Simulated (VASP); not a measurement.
Runs of VASP 6.6.1 on Rb. The structure is that of space group Im-3m (No. 229), or close to it. The cells are those of the table. 

| cell | gap on the mesh (eV) | pressure (GPa) |
| --- | --- | --- |
| a = 5.010 Å, angles 109.5°, 1 atom | none | -0.1 |
| a = 5.056 Å, angles 109.5°, 1 atom | none | (a) |
| a = 4.761 Å, angles 109.5°, 1 atom | none | 0.3 |
| a = 4.962 Å, angles 109.5°, 1 atom | none | -0.1 |

Alike in all rows: task single point; level PBE; potentials or basis VASP PAW PBE potentials, release 64 (Rb_sv); no spin polarisation; k mesh 10 × 10 × 10; cutoff (eV) 500; smearing gaussian 0.3 eV.

Fill in the values left out.

(a) -0.2.

Caveats: so wide a smearing shifts energies and pressures.

A k mesh can miss the band edges, and the runs leave out spin-orbit coupling on Rb.

A gap of «none» marks levels without a gap at the run's occupations.

Run times: 4 timed runs behind this (PBE single point) needed 20 to 42 s of wall time each, on one MPI rank of Intel Xeon (Emerald Rapids) or Intel Xeon 8481C. Launch command: `mpirun -np 1 vasp_std > vasp.out`. The hosts were shared with other jobs.
